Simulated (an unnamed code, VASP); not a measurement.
# Two plane-wave programs on Sr2SO

```xyz
4
Lattice="1.9907 1.1493 6.5878 -1.9907 1.1493 6.5878 0.0000 -2.2987 6.5878" Properties=species:S:1:pos:R:3 pbc="T T T"
O     1.9907    1.1493    6.5878
S     0.0000    0.0000    9.8816
Sr    0.0000    0.0000    5.1546
Sr    0.0000    0.0000   14.6086
```

Alike in both runs: task single point; functional r2SCAN; k mesh 6 × 6 × 6; no spin polarisation.

|  | VASP | unnamed code |
| --- | --- | --- |
| version | VASP 6.6.1 | unnamed code |
| potentials or method | VASP PAW PBE potentials, release 64 (O, S, Sr_sv) | plane waves, PAW |
| plane-wave cutoff (eV) | 520 | 500 |
| occupations | gaussian, width 0.01 eV | fixed |
| valence electrons in the cell | 32 | 32 |

VASP gave:

```
gap on the k mesh at the Fermi level (eV) : 2.86
pressure (GPa)                            : -1.7
rms of the force components (eV/Å)        : 0.030
```

Estimate the unnamed code's values.

gap on the k mesh at the Fermi level (eV): 2.88; pressure (GPa): -1.9; rms of the force components (eV/Å): 0.026.

VASP's potentials were made for PBE, not for r2SCAN. Atom by atom the forces differ by 0.004 eV/Å (rms over components).

How long it took:

- unnamed code: 5.5 s of wall time on 2 threads of an Arm Neoverse V1, started by `dft run input.yaml --threads 2 --pin off --max-ram 2764MiB --backend cpu --events-out ev --progress --plain --runs-dir out`.

Each time is that of a single run on a shared host, so it is rough. A time includes anything else that the run computed. The unnamed code was a development build.
